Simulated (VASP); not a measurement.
Write the native input for VASP 6.6.1 that does the following.

```
Task                   : relaxation of cell and atoms
Functional             : PBEsol
Potentials or basis    : VASP PAW PBE potentials, release 64 (K_sv, Zn, F)
Cutoff                 : 600 eV
k mesh                 : 6 × 6 × 6
Occupations            : gaussian, width 0.02 eV
Spin                   : no spin polarisation
Dipole correction      : no
Further INCAR settings : ALGO = Normal; EDIFF = 1e-07; IBRION = 2; EDIFFG = -0.005; NSW = 100; ISIF = 3
```

The structure of KZnF3 lies in POSCAR:

```
KZnF3
1.0
    4.0500000000      0.0000000000      0.0000000000
    0.0000000000      4.0500000000      0.0000000000
    0.0000000000      0.0000000000      4.0500000000
K Zn F
1 1 3
Direct
    0.0000000000      0.0000000000      0.0000000000
    0.5000000000      0.5000000000      0.5000000000
    0.5000000000      0.5000000000      0.0000000000
    0.0000000000      0.5000000000      0.5000000000
    0.5000000000      0.0000000000      0.5000000000
```

These files were run (other wordings do the same):

INCAR

```
PREC = Accurate
ENCUT = 600
EDIFF = 1E-7
ISMEAR = 0
SIGMA = 0.02
LREAL = F
LASPH = T
NELM = 60
ALGO = Normal
ISIF = 3
LWAVE = F
LCHARG = F
GGA = PS
IBRION = 2
NSW = 100
EDIFFG = -0.005
```

KPOINTS

```
regular mesh
0
Gamma
  6 6 6
```

Potentials or basis: VASP PAW PBE potentials, release 64 (K_sv, Zn, F).

Launch:

```console
$ cat potpaw_PBE.64/K_sv/POTCAR potpaw_PBE.64/Zn/POTCAR potpaw_PBE.64/F/POTCAR > POTCAR
$ mpirun -np 1 vasp_std > vasp.out
```

It gave:

```json
{"Relaxed volume": "13.36 Å³/atom", "Relaxed cell": "a = 4.057 Å, b = 4.057 Å, c = 4.057 Å, α = 90.00°, β = 90.00°, γ = 90.00°", "Space group after relaxing (to 0.1 Å)": "Pm-3m (No. 221)", "Energy gained by relaxing": "0.1 meV/atom", "Ionic steps": "2", "Pressure after relaxing": "0.0 GPa", "Band gap on the k mesh": "3.63 eV (least direct gap 5.45 eV)"}
```

Caveat: the PAW data sets were made with another functional, which shifts forces and pressure a little.

Wall time 62 s on 1 thread of Intel(R) Xeon(R) Platinum 8259CL CPU @ 2.50GHz (Skylake/Cascade Lake), on a shared host, peak memory 0.2 GiB.
